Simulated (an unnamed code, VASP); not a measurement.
## One calculation of NiO, two programs

```
Ni O
1.0
     0.00000    2.05750    2.05750
     2.05750    0.00000    2.05750
     2.05750    2.05750    0.00000
Ni O
1 1
Direct
  0.00000 0.00000 0.00000
  0.50000 0.50000 0.50000
```

Alike in both runs: task single point; functional LDA; k mesh 10 × 10 × 10; occupations gaussian, width 0.05 eV; collinear spin; Hubbard terms Ni d U = 6.2 eV.

```csv
,VASP,unnamed code
version,VASP 6.6.1,unnamed code
potentials or method,"VASP PAW LDA potentials, release 64 (Ni, O)","scalar-relativistic, plane waves, PAW"
plane-wave cutoff (eV),600,420
valence electrons in the cell,16,24
```

|  | VASP | unnamed code | unnamed code less VASP |
| --- | --- | --- | --- |
| gap on the k mesh at the Fermi level (eV) | 1.68 | 1.43 | -0.251 |
| least direct gap on the mesh (eV) | 2.48 | 2.24 | -0.244 |
| pressure (GPa) | -8.9 | 4.9 | +13.76 |
| net moment per atom (μB) | 1.00 | 1.00 | 0.000 |
| size of the moment on the site where the two differ most (μB) | 1.78 | 1.68 | -0.102 |

LDA's correlation is that of Perdew and Zunger in VASP and of Perdew and Wang (1992) in the unnamed code. Site moments also hang on the region over which each program counts them. The programs project onto different local orbitals, so the same U acts differently, and such runs can settle in different states. VASP's potentials hold 16 valence electrons a cell and the unnamed code's 24, so a difference there can come from the potentials and not from the codes.

Time and hardware:

- unnamed code: 1.5 s of wall time on 4 threads of an Arm Neoverse V1, started by `dft run input.yaml --threads 4 --pin off --max-ram 8192MiB --backend cpu --events-out ev --progress --plain --runs-dir out`.

Each run was timed once on a shared host, so it is rough. A time includes anything else that the run computed. The unnamed code was a development build. These times show the scale of the cost.
